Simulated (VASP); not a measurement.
# PrSn2BrO4 (P4/mmm) in VASP: single point with PBE

Aim: the single point of PrSn2BrO4 with PBE.

Program: VASP 6.6.1. These are calculated values, not measurements. Logs are shortened: lines on timing, memory, paths and dates and some standing lists are left out, and cuts for length are marked.

## Step 1: The cell of the first run

The structure is tetragonal, space group P4/mmm (No. 123). The conventional cell has a = 3.757 Å, b = 3.757 Å, c = 8.897 Å, α = 90.00°, β = 90.00°, γ = 90.00°. Sn (site symmetry 4mm) has 4 O at 2.17 Å within 2.9 Å. Within 2.9 Å of O (site symmetry 2mm) lie 2 Sn at 2.17 Å and 2 Pr at 2.30 Å and 5 O at 2.66 to 2.67 Å. Br (site symmetry 4/mmm) has 8 Sn at 3.35 Å and 8 O at 3.64 Å and 4 Br at 3.76 Å and 2 Pr at 4.45 Å within 4.5 Å. Within 3.0 Å of Pr (site symmetry 4/mmm) lie 8 O at 2.30 Å.

## Step 2: Single point, PBE

File POSCAR:

```
PrSn2BrO4
1.0
    3.7565477500      0.0000000000      0.0000000000
    0.0000000000      3.7565477500      0.0000000000
    0.0000000000      0.0000000000      8.8974452000
Sn O Br Pr
2 4 1 1
Direct
    0.5000000000      0.5000000000      0.7285000000
    0.5000000000      0.5000000000      0.2715000000
    0.5000000000      0.0000000000      0.8500000000
    0.0000000000      0.5000000000      0.8500000000
    0.5000000000      0.0000000000      0.1500000000
    0.0000000000      0.5000000000      0.1500000000
    0.0000000000      0.0000000000      0.5000000000
    0.0000000000      0.0000000000      0.0000000000
```

File INCAR.step1:

```
SYSTEM = PrSn2BrO4
PREC     = Accurate       ! precision mode
ENCUT    = 520            ! plane-wave cutoff, eV
EDIFF    = 1E-6           ! SCF threshold, eV
ISMEAR   = -1             ! smearing method
SIGMA    = 0.1            ! smearing width, eV
LREAL    = .False.        ! projectors in reciprocal space
LASPH    = .True.         ! aspherical terms in the spheres
NELM     = 100            ! most SCF steps
ALGO     = Normal         ! electronic algorithm
ISIF     = 2              ! what is computed and relaxed
LWAVE    = .False.        ! write WAVECAR
LCHARG   = .True.         ! write CHGCAR
LMAXMIX  = 6              ! l up to which the mixer works
GGA      = PE             ! functional
NBANDS   = 46             ! bands
```

File KPOINTS.step1:

```
Automatic mesh
0
Gamma
  5 5 2
  0.5 0.5 0.5
```

File INCAR.step2:

```
SYSTEM = PrSn2BrO4
PREC     = Accurate       ! precision mode
ENCUT    = 520            ! plane-wave cutoff, eV
EDIFF    = 1E-6           ! SCF threshold, eV
ISMEAR   = -5             ! smearing method
SIGMA    = 0.1            ! smearing width, eV
LREAL    = .False.        ! projectors in reciprocal space
LASPH    = .True.         ! aspherical terms in the spheres
NELM     = 100            ! most SCF steps
ALGO     = Normal         ! electronic algorithm
ISIF     = 2              ! what is computed and relaxed
LWAVE    = .False.        ! write WAVECAR
LCHARG   = .False.        ! write CHGCAR
LMAXMIX  = 6              ! l up to which the mixer works
GGA      = PE             ! functional
LORBIT   = 10             ! projections on sites
NEDOS    = 1001           ! points of the DOS
ICHARG   = 11             ! starting density
```

File KPOINTS.step2:

```
Automatic mesh
0
Gamma
  8 8 3
  0 0 0
```

Potentials or basis: VASP PAW PBE potentials, release 64 (Sn_d, O, Br, Pr).

Started as:

```bash
cat potpaw_PBE.64/Sn_d/POTCAR potpaw_PBE.64/O/POTCAR potpaw_PBE.64/Br/POTCAR potpaw_PBE.64/Pr/POTCAR > POTCAR
cp INCAR.step1 INCAR
cp KPOINTS.step1 KPOINTS
mpirun -np 1 vasp_std > vasp.out
cp INCAR.step2 INCAR
cp KPOINTS.step2 KPOINTS
mpirun -np 1 vasp_std > vasp.out
```

OUTCAR:

```text
SYSTEM = PrSn2BrO4
   PREC = Accurate
   ENCUT = 520
   EDIFF = 1E-6
   ISMEAR = -5
   LREAL = .False.
   LASPH = .True.
   NELM = 100
   ISIF = 2
   GGA = PE
   LORBIT = 10
   ICHARG = 11

 ion  position               nearest neighbor table
   1  0.500  0.500  0.728-   3 2.17   4 2.17   3 2.17   4 2.17   8 3.59   8 3.59   8 3.59   8 3.59

   2  0.500  0.500  0.272-   5 2.17   6 2.17   5 2.17   6 2.17   8 3.59   8 3.59   8 3.59   8 3.59

   3  0.500  0.000  0.850-   1 2.17   1 2.17   8 2.30   8 2.30
   4  0.000  0.500  0.850-   1 2.17   1 2.17   8 2.30   8 2.30
   5  0.500  0.000  0.150-   2 2.17   2 2.17   8 2.30   8 2.30
   6  0.000  0.500  0.150-   2 2.17   2 2.17   8 2.30   8 2.30
   7  0.000  0.000  0.500-
   8  0.000  0.000  0.000-   3 2.30   4 2.30   5 2.30   6 2.30   4 2.30   6 2.30   3 2.30   5 2.30
                             1 3.59   2 3.59   1 3.59   2 3.59   1 3.59   2 3.59   1 3.59   2 3.59

  LATTYP: Found a simple tetragonal cell.
 ALAT       =     3.7565477500
 C/A-ratio  =     2.3685164657

  Lattice vectors:

 A1 = (   3.7565477500,   0.0000000000,   0.0000000000)
 A2 = (   0.0000000000,   3.7565477500,   0.0000000000)
 A3 = (   0.0000000000,   0.0000000000,   8.8974452000)

Analysis of symmetry for initial positions (statically):
=====================================================================
 Subroutine PRICEL returns:
 Original cell was already a primitive cell.

 Routine SETGRP: Setting up the symmetry group for a
 simple tetragonal supercell.

 Subroutine GETGRP returns: Found 16 space group operations
 (whereof 16 operations were pure point group operations)
 out of a pool of 16 trial point group operations.

The static configuration has the point symmetry D_4h.

Analysis of symmetry for dynamics (positions and initial velocities):
=====================================================================
 Subroutine PRICEL returns:
 Original cell was already a primitive cell.

 Routine SETGRP: Setting up the symmetry group for a
 simple tetragonal supercell.

 Subroutine GETGRP returns: Found 16 space group operations
 (whereof 16 operations were pure point group operations)
 out of a pool of 16 trial point group operations.

The dynamic configuration has the point symmetry D_4h.

 Subroutine INISYM returns: Found 16 space group operations
 (whereof 16 operations are pure point group operations),
 and found     1 'primitive' translations

----------------------------------------------------------------------------------------

                                     Primitive cell

  volume of cell :     125.5576

  direct lattice vectors                    reciprocal lattice vectors
     3.756547750  0.000000000  0.000000000     0.266201860  0.000000000  0.000000000
     0.000000000  3.756547750  0.000000000     0.000000000  0.266201860  0.000000000
     0.000000000  0.000000000  8.897445200     0.000000000  0.000000000  0.112391813

  length of vectors
     3.756547750  3.756547750  8.897445200     0.266201860  0.266201860  0.112391813

  position of ions in fractional coordinates (direct lattice)
     0.500000000  0.500000000  0.728500000
     0.500000000  0.500000000  0.271500000
     0.500000000  0.000000000  0.850000000
     0.000000000  0.500000000  0.850000000
     0.500000000  0.000000000  0.150000000
     0.000000000  0.500000000  0.150000000
     0.000000000  0.000000000  0.500000000
     0.000000000  0.000000000  0.000000000

  ion indices of the primitive-cell ions
   primitive index   ion index
                 1           1
                 2           2
                 3           3
                 4           4
                 5           5
                 6           6
                 7           7
                 8           8

----------------------------------------------------------------------------------------

 KPOINTS: Automatic mesh

Automatic generation of k-mesh.
 Grid dimensions read from file:
 generate k-points for:    8    8    3

 Generating k-lattice:

  Cartesian coordinates                     Fractional coordinates (reciprocal lattice)
     0.033275233  0.000000000  0.000000000     0.125000000  0.000000000  0.000000000
     0.000000000  0.033275233  0.000000000     0.000000000  0.125000000  0.000000000
     0.000000000  0.000000000  0.037463938     0.000000000  0.000000000  0.333333333

  Length of vectors
     0.033275233  0.033275233  0.037463938

  Shift w.r.t. Gamma in fractional coordinates (k-lattice)
     0.000000000  0.000000000  0.000000000

 TETIRR: Found    292 inequivalent tetrahedra from     1152

 Subroutine IBZKPT returns following result:
 ===========================================

 Found     30 irreducible k-points:

 Following reciprocal coordinates:
            Coordinates               Weight
  0.000000  0.000000  0.000000      1.000000
  0.125000  0.000000  0.000000      4.000000
  0.250000  0.000000  0.000000      4.000000
  0.375000  0.000000  0.000000      4.000000
  0.500000  0.000000  0.000000      2.000000
  0.125000  0.125000  0.000000      4.000000
[... 16 lines left out ...]
  0.375000  0.125000  0.333333     16.000000
  0.500000  0.125000  0.333333      8.000000
 [... further k-points ...]
   k-points           NKPTS =     30   k-points in BZ     NKDIM =     30   number of bands    NBANDS=     43
   number of dos      NEDOS =   1001   number of ions     NIONS =      8
   total plane-waves  NPLWV =  54880
   dimension x,y,z NGX =    28 NGY =   28 NGZ =   70
   dimension x,y,z NGXF=    56 NGYF=   56 NGZF=  140
   ions per type =               2   4   1   1
   NGX,Y,Z   is equivalent  to a cutoff of  12.39, 12.39, 13.08 a.u.
   NGXF,Y,Z  is equivalent  to a cutoff of  24.78, 24.78, 26.16 a.u.
 SYSTEM =  PrSn2BrO4
   PREC   = accura    normal or accurate (medium, high low for compatibility)
   ISTART =      0    job   : 0-new  1-cont  2-samecut
   ICHARG =     11    charge: 1-file 2-atom 10-const
   ISPIN  =      1    spin polarized calculation?
   LNONCOLLINEAR =      F non collinear calculations
   LSORBIT =      F    spin-orbit coupling
   LASPH  =      T    aspherical Exc in radial PAW
   ENCUT  =  520.0 eV  38.22 Ry    6.18 a.u.   6.98  6.98 16.54*2*pi/ulx,y,z
   NELM   =    100;   NELMIN=  2; NELMDL=  0     # of ELM steps
   EDIFF  = 0.1E-05   stopping-criterion for ELM
   LREAL  =      F    real-space projection
   EDIFFG = 0.1E-04   stopping-criterion for IOM
   NSW    =      0    number of steps for IOM
   IBRION =     -1    ionic relax: 0-MD 1-quasi-New 2-CG
   NFREE  =      0    steps in history (QN), initial steepest desc. (CG)
   ISIF   =      2    stress and relaxation
   ISYM   =      2    0-nonsym 1-usesym 2-fastsym
   POTIM  = 0.5000    time-step for ionic-motion
   TEBEG  =    0.0;   TEEND  =   0.0 temperature during run
   PSTRESS=    0.0 pullay stress
   NELECT =      72.0000    total number of electrons
   NUPDOWN=      -1.0000    fix difference up-down
   EMIN   =  10.00;   EMAX   =-10.00  energy-range for DOS
   EFERMI =   0.00;   METHOD = LEGACY
   ISMEAR =    -5;   SIGMA  =   0.10  broadening in eV -4-tet -1-fermi 0-gaus
   EFERMI_NEDOS =   21; number of points for ismear=-14 and -15
   IALGO  =     38    algorithm
   IMIX   =      4    mixing-type and parameters
     AMIX     =   0.40;   BMIX     =  1.00
     AMIX_MAG =   1.60;   BMIX_MAG =  1.00
  volume/ion in A,a.u.               =      15.69       105.91
  Fermi-wavevector in a.u.,A,eV,Ry     =   1.360101  2.570219 25.169088  1.849876
  Thomas-Fermi vector in A             =   2.486792
   LORBIT       =     10    0 simple, 1 ext, 2 COOP (PROOUT), +10 PAW based schemes
   GGA     = PE    functional components
   LHFCALC =     F    Hartree Fock is set to
   AEXX    =    0.0000 exact exchange contribution
   IVDW    =     0    specifies the selected vdW correction
   LEPSILON=     F    determine dielectric tensor
   LRPA    =     F    only Hartree local field effects (RPA)
 non-spin polarized calculation
 Fermi weights with tetrahedron method with Bloechl corrections
  energy-cutoff  :      520.00
  volume of cell :      125.56
 maximum number of plane-waves:      3416
 NGX is ok and might be reduce to    28

 number of electron      71.9999996 magnetization

 Free energy of the ion-electron system (eV)
  ---------------------------------------------------
  ext. energy  EPLUGINS =         0.00000000
  ---------------------------------------------------
  free energy    TOTEN  =       -49.33522286 eV

  energy without entropy =      -49.33522286  energy(sigma->0) =      -49.33522286

 E-fermi :   6.7049     XC(G=0): -10.7871

 val. band max:        6.7650562751   @ k =   0.3750   0.0000   0.3333
 cond. band min:       6.7065351738   @ k =   0.5000   0.0000   0.0000
 fundamental gap:     -0.0585211013
 Fermi energy:         6.7048554785

 k-point     1 :       0.0000    0.0000    0.0000
  band No.  band energies     occupation
      1     -28.6449      2.00000
      2     -14.8143      2.00000
      3     -14.7926      2.00000
      4     -14.5093      2.00000
      5     -14.4596      2.00000
      6     -14.4556      2.00000
[... 35 lines left out ...]
     42       7.4045      0.00000
     43       7.5296      0.00000
[... 1017 lines left out ...]
      3     -14.7986      2.00000
      4     -14.7394      2.00000
      5     -14.6711      2.00000
      6     -14.4485      2.00000
[... 35 lines left out ...]
     42       7.2826      0.00000
     43       7.3282      0.00000

 [... further k-points ...]

------------------------ aborting loop because EDIFF is reached ----------------------------------------

  FORCE on cell =-STRESS in cart. coord.  units (eV):
  Direction    XX          YY          ZZ          XY          YZ          ZX
  --------------------------------------------------------------------------------------
  -------------------------------------------------------------------------------------
  Total        2.1641062      2.1641062     -2.3257565      0.0000000      0.0000000     -0.0000000
  in kB       27.6150612     27.6150612    -29.6777984      0.0000000      0.0000000     -0.0000000
  external PRESSURE =       8.5174413 kB  Pullay stress =       0.0000000 kB

 VOLUME and BASIS-vectors are now :
 -----------------------------------------------------------------------------
  energy-cutoff  :      520.00
  volume of cell :      125.56
      direct lattice vectors                 reciprocal lattice vectors
     3.756547750  0.000000000  0.000000000     0.266201860  0.000000000  0.000000000
     0.000000000  3.756547750  0.000000000     0.000000000  0.266201860  0.000000000
     0.000000000  0.000000000  8.897445200     0.000000000  0.000000000  0.112391813

 POSITION                                       TOTAL-FORCE (eV/Angst)
 -----------------------------------------------------------------------------------
      1.87827      1.87827      6.48179        -0.000000     -0.000000     -1.538795
      1.87827      1.87827      2.41566         0.000000      0.000000      1.538795
      1.87827      0.00000      7.56283        -0.000000     -0.000000      0.129380
      0.00000      1.87827      7.56283        -0.000000      0.000000      0.129380
      1.87827      0.00000      1.33462        -0.000000     -0.000000     -0.129380
      0.00000      1.87827      1.33462        -0.000000     -0.000000     -0.129380
      0.00000      0.00000      4.44872        -0.000000     -0.000000      0.000000
      0.00000      0.00000      0.00000        -0.000000     -0.000000      0.000000
 -----------------------------------------------------------------------------------
    total drift:                                0.000000      0.000000     -0.000000

  FREE ENERGIE OF THE ION-ELECTRON SYSTEM (eV)
  ---------------------------------------------------
  free  energy   TOTEN  =       -49.3352228582 eV

  energy  without entropy=      -49.3352228582  energy(sigma->0) =      -49.33522286

 total charge

# of ion       s       p       d       f       tot
--------------------------------------------------
    1        1.275   0.786  10.124   0.000  12.185
    2        1.275   0.786  10.124   0.000  12.185
    3        1.581   3.474   0.000   0.000   5.055
    4        1.581   3.474   0.000   0.000   5.055
    5        1.581   3.474   0.000   0.000   5.055
    6        1.581   3.474   0.000   0.000   5.055
    7        1.623   3.246   0.017   0.000   4.886
    8        1.958   5.429   0.617   1.666   9.670
--------------------------------------------------
tot         12.454  24.144  20.882   1.666  59.146
```

It took 8.3 min on 1 thread of AMD EPYC 7R43 (Zen 3), shared host; peak memory 0.29 GiB.

Results:

```yaml
Valence_electrons_inside_the_program's_atomic_spheres: Sn 12.19; O 5.05; Br 4.89; Pr 9.67
```

Levels at points of the mesh, in eV from the Fermi level:
```csv
k point,band 33,band 34,band 35,band 36,band 37,band 38,band 39,band 40
"(0.00, 0.00, 0.00)",-2.56,-2.05,-2.05,-0.27,-0.03,0.15,0.15,0.56
"(0.50, 0.00, 0.00)",-2.47,-1.74,-0.54,-0.22,0.00,0.06,0.15,0.25
"(0.50, 0.50, 0.00)",-2.43,-2.37,-2.20,-1.00,0.04,0.04,0.05,0.18
```

Caveat: spin-orbit coupling is left out, which moves the levels of the heavy elements; the run has no spin polarisation; semilocal functionals describe open f shells poorly, which spoils levels, moments and volumes.
